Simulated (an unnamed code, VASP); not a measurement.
# One calculation of AlAsPd3, two programs

```
Al As Pd
1.0
     4.34551    0.00000    0.00000
     0.00000    4.34551    0.00000
     0.00000    0.00000    4.34551
Al As Pd
1 1 3
Direct
  0.00000 0.00000 0.00000
  0.50000 0.50000 0.50000
  0.50000 0.50000 0.00000
  0.00000 0.50000 0.50000
  0.50000 0.00000 0.50000
```

Change from the starting cell: species swapped into the Tb3InN type (Pm-3m, No. 221).

Alike in both runs: task relaxation of cell and atoms; functional PBE; k mesh 4 × 4 × 4; occupations gaussian, width 0.1 eV; no spin polarisation.

|  | VASP | unnamed code |
| --- | --- | --- |
| version | VASP 6.6.1 | unnamed code |
| potentials or method | VASP PAW PBE potentials, release 64 (Al, As, Pd) | scalar-relativistic, plane waves, PAW |
| plane-wave cutoff (eV) | 600 | 420 |
| valence electrons in the cell | 38 | 72 |

|  | VASP | unnamed code | unnamed code less VASP |
| --- | --- | --- | --- |
| gap on the k mesh at the Fermi level, each at its own relaxed structure (eV) | none | none | - |
| relaxed volume (Å³/atom) | 20.09 | 19.94 | -0.153 |
| relaxed length of the cell vector where the two differ most in proportion (Å) | 4.649 | 4.637 | -0.0118 |

A gap of «none» marks a metal or a gap that the smearing closes. VASP's potentials hold 38 valence electrons a cell and the unnamed code's 72, so a difference there can come from the potentials and not from the codes.

The k mesh is coarse, so the values compare programs but aren't converged. Noted on VASP's run: the volume moved by over 15 %.

Run times:

- unnamed code: 10 s of wall time on 1 thread of an Arm Neoverse V2, started by `dft run input.yaml --threads 1 --pin off --max-ram 2560MiB --backend cpu --events-out ev --progress --plain --runs-dir out`.

Each time is that of a single run on a host shared with other jobs, which can slow it. The unnamed code's time covers its whole relaxation, of 5 steps. The unnamed code was a development build.
